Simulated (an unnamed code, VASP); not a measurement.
Pb in VASP and in the unnamed code

The input INCAR:

```
PREC = Accurate
ENCUT = 400
EDIFF = 1E-6
ISMEAR = 0
SIGMA = 0.1
LREAL = False
LASPH = True
NELM = 120
ALGO = Normal
ISIF = 2
LWAVE = False
LCHARG = True
GGA = PE
LELF = True
LVHAR = True
NBANDS = 21
GGA_COMPAT = False
```

The input KPOINTS:

```
Automatic mesh
0
Gamma
  6 6 4
```

File POSCAR:

```
Pb
1.0
    4.1800000000      0.0000000000      0.0000000000
    0.0000000000      4.1800000000      0.0000000000
    0.0000000000      0.0000000000      7.5900000000
Pb
2
Direct
    0.0000000000      0.5000000000      0.1950000000
    0.5000000000      0.0000000000      0.8050000000
```

Input for the unnamed code:

```yaml
crystal:
  lattice:
    - [4.18, 0.0, 0.0]
    - [0.0, 4.18, 0.0]
    - [0.0, 0.0, 7.59]
  atoms:
    - { symbol: Pb, position: [0.0, 0.5, 0.195] }
    - { symbol: Pb, position: [0.5, 0.0, 0.805] }
basis:
  ecutwfc: 420
  fft_grid_basis: typed
kpoints:
  mp_grid: { grid: [6, 6, 4] }
hamiltonian:
  xc: pbe
  pseudopotentials: { kind: paw }
scf:
  occupations: { method: gaussian, width: 0.1 }
output:
  forces: true
  stress: true
  eigenvalues: true
  bader: true
  write_density: true
  volumetric_format: npy
```

Alike in both runs: task single point; functional PBE; k mesh 6 × 6 × 4; occupations gaussian, width 0.1 eV; no spin polarisation.

|  | VASP | unnamed code |
| --- | --- | --- |
| version | VASP 6.6.1 | unnamed code |
| potentials or method | VASP PAW PBE potentials, release 64 (Pb_d), cutoff 400 eV | scalar-relativistic, plane waves, PAW |
| valence electrons in the cell | 28 | 28 |

|  | VASP | unnamed code | unnamed code less VASP |
| --- | --- | --- | --- |
| gap on the k mesh at the Fermi level (eV) | none | none | - |
| rms of the force components (eV/Å) | 0.483 | 0.483 | 0.0000 |

Atom by atom the forces differ by 0.000 eV/Å (rms over components). A gap of «none» marks a metal or a gap that the smearing closes.

Spin-orbit coupling is off throughout.

Time and hardware:

- unnamed code: 8.4 s of wall time on 2 threads of an Arm Neoverse N1, started by `dft run input.yaml --threads 2 --pin off --max-ram 4096MiB --backend cpu --events-out ev --progress --plain --runs-dir out`.

Each run was timed once on a host shared with other jobs, which can slow it. A run may also have computed things that aren't shown. The unnamed code was a development build.
